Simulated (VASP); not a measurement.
# SnSe in VASP: a series of runs

SnSe is run at these levels: PBE; tasks: single point, relaxation of cell and atoms.

Everything below comes from runs of VASP 6.6.1. Logs are shortened: lines on timing, memory, paths and dates and some standing lists are left out, and cuts for length are marked.

## 1. The cell of the first run

The cell holds a slab with vacuum, 4 atoms: a = 4.285 Å, b = 4.285 Å, c = 10.991 Å, α = 90.00°, β = 90.00°, γ = 90.00°.

## 2. Single point, PBE

File INCAR:

```
  ALGO = Normal
  EDIFF = 1E-6
  ENCUT = 520
  GGA = PE
  ISIF = 2
  ISMEAR = 0
  LASPH = T
  LCHARG = F
  LREAL = F
  LWAVE = F
  NBANDS = 28
  NELM = 80
  PREC = Accurate
  SIGMA = 0.1
```

File KPOINTS:

```
k-points
0
Gamma
  4 4 2
```

File POSCAR:

```
SnSe
1.0
    4.2853274300      0.0000000000      0.0000000000
    0.0000000000      4.2853274300      0.0000000000
    0.0000000000      0.0000000000     10.9906921400
Sn Se
2 2
Direct
    0.5000000000      0.0000000000      0.3722291000
    0.0000000000      0.5000000000      0.6277709000
    0.5000000000      0.0000000000      0.6160395100
    0.0000000000      0.5000000000      0.3839604900
```

Potentials or basis: VASP PAW PBE potentials, release 64 (Sn_d, Se).

The run is started by

```sh
cat potpaw_PBE.64/Sn_d/POTCAR potpaw_PBE.64/Se/POTCAR > POTCAR
mpirun -np 1 vasp_std > vasp.out
```

OUTCAR:

```text
EDIFF = 1E-6
   ENCUT = 520
   GGA = PE
   ISIF = 2
   ISMEAR = 0
   LASPH = T
   LREAL = F
   NELM = 80
   PREC = Accurate

 ion  position               nearest neighbor table
   1  0.500  0.000  0.372-   3 2.68   4 3.03   4 3.03   4 3.03   4 3.03
   2  0.000  0.500  0.628-   4 2.68   3 3.03   3 3.03   3 3.03   3 3.03
   3  0.500  0.000  0.616-   1 2.68   2 3.03   2 3.03   2 3.03   2 3.03
   4  0.000  0.500  0.384-   2 2.68   1 3.03   1 3.03   1 3.03   1 3.03

  LATTYP: Found a simple tetragonal cell.
 ALAT       =     4.2853274300
 C/A-ratio  =     2.5647263411

  Lattice vectors:

 A1 = (   4.2853274300,   0.0000000000,   0.0000000000)
 A2 = (   0.0000000000,   4.2853274300,   0.0000000000)
 A3 = (   0.0000000000,   0.0000000000,  10.9906921400)

Analysis of symmetry for initial positions (statically):
=====================================================================
 Subroutine PRICEL returns:
 Original cell was already a primitive cell.

 Routine SETGRP: Setting up the symmetry group for a
 simple tetragonal supercell.

 Subroutine GETGRP returns: Found 16 space group operations
 (whereof  8 operations were pure point group operations)
 out of a pool of 16 trial point group operations.

The static configuration has the point symmetry D_2d.
 The point group associated with its full space group is D_4h.

Analysis of symmetry for dynamics (positions and initial velocities):
=====================================================================
 Subroutine PRICEL returns:
 Original cell was already a primitive cell.

 Routine SETGRP: Setting up the symmetry group for a
 simple tetragonal supercell.

 Subroutine GETGRP returns: Found 16 space group operations
 (whereof  8 operations were pure point group operations)
 out of a pool of 16 trial point group operations.

The dynamic configuration has the point symmetry D_2d.
 The point group associated with its full space group is D_4h.

 Subroutine INISYM returns: Found 16 space group operations
 (whereof  8 operations are pure point group operations),
 and found     1 'primitive' translations

----------------------------------------------------------------------------------------

                                     Primitive cell

  volume of cell :     201.8334

  direct lattice vectors                    reciprocal lattice vectors
     4.285327430  0.000000000  0.000000000     0.233354397  0.000000000  0.000000000
     0.000000000  4.285327430  0.000000000     0.000000000  0.233354397  0.000000000
     0.000000000  0.000000000 10.990692140     0.000000000  0.000000000  0.090986081

  length of vectors
     4.285327430  4.285327430 10.990692140     0.233354397  0.233354397  0.090986081

  position of ions in fractional coordinates (direct lattice)
     0.500000000  0.000000000  0.372229100
     0.000000000  0.500000000  0.627770900
     0.500000000  0.000000000  0.616039510
     0.000000000  0.500000000  0.383960490

  ion indices of the primitive-cell ions
   primitive index   ion index
                 1           1
                 2           2
                 3           3
                 4           4

----------------------------------------------------------------------------------------

 KPOINTS: k-points

Automatic generation of k-mesh.
 Grid dimensions read from file:
 generate k-points for:    4    4    2

 Generating k-lattice:

  Cartesian coordinates                     Fractional coordinates (reciprocal lattice)
     0.058338599  0.000000000  0.000000000     0.250000000  0.000000000  0.000000000
     0.000000000  0.058338599  0.000000000     0.000000000  0.250000000  0.000000000
     0.000000000  0.000000000  0.045493040     0.000000000  0.000000000  0.500000000

  Length of vectors
     0.058338599  0.058338599  0.045493040

  Shift w.r.t. Gamma in fractional coordinates (k-lattice)
     0.000000000  0.000000000  0.000000000

 Subroutine IBZKPT returns following result:
 ===========================================

 Found     12 irreducible k-points:

 Following reciprocal coordinates:
            Coordinates               Weight
  0.000000  0.000000  0.000000      1.000000
  0.250000  0.000000  0.000000      4.000000
  0.500000  0.000000  0.000000      2.000000
  0.250000  0.250000  0.000000      4.000000
  0.500000  0.250000  0.000000      4.000000
  0.500000  0.500000  0.000000      1.000000
  0.000000  0.000000  0.500000      1.000000
  0.250000  0.000000  0.500000      4.000000
  0.500000  0.000000  0.500000      2.000000
  0.250000  0.250000  0.500000      4.000000
  0.500000  0.250000  0.500000      4.000000
  0.500000  0.500000  0.500000      1.000000
   k-points           NKPTS =     12   k-points in BZ     NKDIM =     12   number of bands    NBANDS=     28
   number of dos      NEDOS =    301   number of ions     NIONS =      4
   total plane-waves  NPLWV =  86016
   dimension x,y,z NGX =    32 NGY =   32 NGZ =   84
   dimension x,y,z NGXF=    64 NGYF=   64 NGZF=  168
   ions per type =               2   2
   NGX,Y,Z   is equivalent  to a cutoff of  12.41, 12.41, 12.71 a.u.
   NGXF,Y,Z  is equivalent  to a cutoff of  24.83, 24.83, 25.41 a.u.
 SYSTEM =  unknown system
   PREC   = accura    normal or accurate (medium, high low for compatibility)
   ISTART =      0    job   : 0-new  1-cont  2-samecut
   ICHARG =      2    charge: 1-file 2-atom 10-const
   ISPIN  =      1    spin polarized calculation?
   LNONCOLLINEAR =      F non collinear calculations
   LSORBIT =      F    spin-orbit coupling
   LASPH  =      T    aspherical Exc in radial PAW
   ENCUT  =  520.0 eV  38.22 Ry    6.18 a.u.   7.97  7.97 20.44*2*pi/ulx,y,z
   NELM   =     80;   NELMIN=  2; NELMDL= -5     # of ELM steps
   EDIFF  = 0.1E-05   stopping-criterion for ELM
   LREAL  =      F    real-space projection
   EDIFFG = 0.1E-04   stopping-criterion for IOM
   NSW    =      0    number of steps for IOM
   IBRION =     -1    ionic relax: 0-MD 1-quasi-New 2-CG
   NFREE  =      0    steps in history (QN), initial steepest desc. (CG)
   ISIF   =      2    stress and relaxation
   ISYM   =      2    0-nonsym 1-usesym 2-fastsym
   POTIM  = 0.5000    time-step for ionic-motion
   TEBEG  =    0.0;   TEEND  =   0.0 temperature during run
   PSTRESS=    0.0 pullay stress
   NELECT =      40.0000    total number of electrons
   NUPDOWN=      -1.0000    fix difference up-down
   EMIN   =  10.00;   EMAX   =-10.00  energy-range for DOS
   EFERMI =   0.00;   METHOD = LEGACY
   ISMEAR =     0;   SIGMA  =   0.10  broadening in eV -4-tet -1-fermi 0-gaus
   EFERMI_NEDOS =   21; number of points for ismear=-14 and -15
   IALGO  =     38    algorithm
   IMIX   =      4    mixing-type and parameters
     AMIX     =   0.40;   BMIX     =  1.00
     AMIX_MAG =   1.60;   BMIX_MAG =  1.00
  volume/ion in A,a.u.               =      50.46       340.51
  Fermi-wavevector in a.u.,A,eV,Ry     =   0.954473  1.803693 12.395171  0.911019
  Thomas-Fermi vector in A             =   2.083223
   LORBIT       =      0    0 simple, 1 ext, 2 COOP (PROOUT), +10 PAW based schemes
   GGA     = PE    functional components
   LHFCALC =     F    Hartree Fock is set to
   AEXX    =    0.0000 exact exchange contribution
   IVDW    =     0    specifies the selected vdW correction
   LEPSILON=     F    determine dielectric tensor
   LRPA    =     F    only Hartree local field effects (RPA)
 non-spin polarized calculation
 Gauss-broadening in eV      SIGMA  =   0.10
  energy-cutoff  :      520.00
  volume of cell :      201.83
 maximum number of plane-waves:      5480
 NGX is ok and might be reduce to    32

 number of electron      40.0000021 magnetization

 Free energy of the ion-electron system (eV)
  ---------------------------------------------------
  ext. energy  EPLUGINS =         0.00000000
  ---------------------------------------------------
  free energy    TOTEN  =       -16.28578056 eV

  energy without entropy =      -16.28578056  energy(sigma->0) =      -16.28578056

 E-fermi :   1.0319     XC(G=0):  -6.0561

 val. band max:        0.5225883854   @ k =   0.2500   0.2500   0.0000
 cond. band min:       2.1339772441   @ k =   0.0000   0.0000   0.5000
 fundamental gap:      1.6113888586
 Fermi energy:         1.0318651943

 k-point     1 :       0.0000    0.0000    0.0000
  band No.  band energies     occupation
      1     -20.4586      2.00000
      2     -20.4532      2.00000
      3     -20.4501      2.00000
      4     -20.4432      2.00000
      5     -20.4400      2.00000
      6     -20.4122      2.00000
[... 20 lines left out ...]
     27       6.3983      0.00000
     28       6.4241      0.00000

 k-point     2 :       0.2500    0.0000    0.0000
  band No.  band energies     occupation
      1     -20.4537      2.00000
      2     -20.4530      2.00000
      3     -20.4497      2.00000
      4     -20.4484      2.00000
      5     -20.4326      2.00000
      6     -20.4131      2.00000
[... 20 lines left out ...]
     27       5.6911      0.00000
     28       6.4814      0.00000

 k-point     3 :       0.5000    0.0000    0.0000
  band No.  band energies     occupation
      1     -20.4546      2.00000
      2     -20.4546      2.00000
      3     -20.4480      2.00000
      4     -20.4480      2.00000
      5     -20.4195      2.00000
      6     -20.4195      2.00000
[... 20 lines left out ...]
     27       6.2598      0.00000
     28       6.2598      0.00000

 k-point     4 :       0.2500    0.2500    0.0000
  band No.  band energies     occupation
      1     -20.4582      2.00000
      2     -20.4564      2.00000
      3     -20.4481      2.00000
      4     -20.4453      2.00000
      5     -20.4247      2.00000
      6     -20.4133      2.00000
[... 206 lines left out ...]
     27       6.2567      0.00000
     28       6.3593      0.00000

 k-point    11 :       0.5000    0.2500    0.5000
  band No.  band energies     occupation
      1     -20.4630      2.00000
      2     -20.4630      2.00000
      3     -20.4422      2.00000
      4     -20.4422      2.00000
      5     -20.4161      2.00000
      6     -20.4161      2.00000
[... 20 lines left out ...]
     27       6.4021      0.00000
     28       6.4021      0.00000

 k-point    12 :       0.5000    0.5000    0.5000
  band No.  band energies     occupation
      1     -20.4707      2.00000
      2     -20.4707      2.00000
      3     -20.4370      2.00000
      4     -20.4370      2.00000
      5     -20.4149      2.00000
      6     -20.4149      2.00000
[... 20 lines left out ...]
     27       7.1398      0.00000
     28       7.1398      0.00000

------------------------ aborting loop because EDIFF is reached ----------------------------------------

  FORCE on cell =-STRESS in cart. coord.  units (eV):
  Direction    XX          YY          ZZ          XY          YZ          ZX
  --------------------------------------------------------------------------------------
  -------------------------------------------------------------------------------------
  Total        0.5323551      0.5323551      0.7583590      0.0000000      0.0000000      0.0000000
  in kB        4.2258971      4.2258971      6.0199428      0.0000000      0.0000000      0.0000000
  external PRESSURE =       4.8239123 kB  Pullay stress =       0.0000000 kB

 VOLUME and BASIS-vectors are now :
 -----------------------------------------------------------------------------
  energy-cutoff  :      520.00
  volume of cell :      201.83
      direct lattice vectors                 reciprocal lattice vectors
     4.285327430  0.000000000  0.000000000     0.233354397  0.000000000  0.000000000
     0.000000000  4.285327430  0.000000000     0.000000000  0.233354397  0.000000000
     0.000000000  0.000000000 10.990692140     0.000000000  0.000000000  0.090986081

 POSITION                                       TOTAL-FORCE (eV/Angst)
 -----------------------------------------------------------------------------------
      2.14266      0.00000      4.09106        -0.000000     -0.000000     -0.108926
      0.00000      2.14266      6.89964         0.000000     -0.000000      0.108926
      2.14266      0.00000      6.77070         0.000000     -0.000000      0.188196
      0.00000      2.14266      4.21999         0.000000      0.000000     -0.188196
 -----------------------------------------------------------------------------------
    total drift:                                0.000000      0.000000      0.000000

  FREE ENERGIE OF THE ION-ELECTRON SYSTEM (eV)
  ---------------------------------------------------
  free  energy   TOTEN  =       -16.2857805638 eV

  energy  without entropy=      -16.2857805638  energy(sigma->0) =      -16.28578056
```

It took 32 s on 1 thread of AMD EPYC 9R45 (Zen 5), shared host; peak memory 0.26 GiB.

What came out:

| Quantity | Value |
| --- | --- |
| Free energy | -16.2858 eV |
| Largest force | 0.188 eV/Å |
| Band gap on the k mesh | 1.61 eV (least direct gap 1.72 eV) |

Forces in eV/Å, atoms in the order of the input:
```
Sn   0.000  0.000 -0.109
Sn   0.000  0.000  0.109
Se   0.000  0.000  0.188
Se   0.000  0.000 -0.188
```

Caveat: there is no dipole correction, which matters where the two faces differ; spin-orbit coupling is left out, which moves the levels of the heavy elements.

(Continued in part 2 of 2.)
